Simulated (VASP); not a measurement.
Here is a VASP 6.6.1 calculation.

File INCAR:

```
PREC = Accurate
ENCUT = 500
EDIFF = 1E-6
ISMEAR = 0
SIGMA = 0.2
LREAL = False
LASPH = True
NELM = 120
ALGO = Normal
ISIF = 2
LWAVE = False
LCHARG = True
GGA = PE
LELF = True
LVHAR = True
NBANDS = 25
GGA_COMPAT = False
```

The input KPOINTS:

```
Automatic mesh
0
Gamma
  4 3 4
```

The input POSCAR:

```
Al2Pt
1.0
    5.5290001886      0.0000000000      0.0000000000
    0.0000000000      5.7482004933      0.0000000000
    0.0000000000      0.0000000000      3.8807063816
Al Pt
4 2
Direct
    0.4999995130      0.2304818914      0.6147758373
    0.5000004870      0.7695181086      0.6147758373
   -0.0000004870      0.7695181086      0.6147758373
    1.0000004870      0.2304818914      0.6147758373
    0.0000000000      0.5000000000      0.1147629954
    0.5000000000      0.5000000000      0.1147629954
```

Potentials or basis: VASP PAW PBE potentials, release 64 (Al, Pt).

The run is started by

```sh
$ cat potpaw_PBE.64/Al/POTCAR potpaw_PBE.64/Pt/POTCAR > POTCAR
$ mpirun -np 1 vasp_std > vasp.out
```

Question: Predict the band gap on the k mesh.

Answer: Zero (bands 16 and 17 overlap by 1.48 eV).

Question: Estimate the pressure.

Answer: -0.2 GPa.

Question: Estimate the largest force.

Answer: 0.017 eV/Å.

Forces on the atoms (eV/Å):
```
Al   0.000  0.017  0.000
Al   0.000 -0.017  0.000
Al   0.000 -0.017  0.000
Al   0.000  0.017  0.000
Pt   0.000  0.000  0.000
Pt   0.000  0.000  0.000
```

Caveat: the k points lie up to 0.40 Å⁻¹ apart, too coarse for converged energies and pressures of a metal; spin-orbit coupling is left out, which moves the levels of the heavy elements.

Timing: the PBE single point behind this (6 atoms in its input) needed 36 s of wall time on one MPI rank of Intel Xeon 8259CL. The host was shared with other jobs.
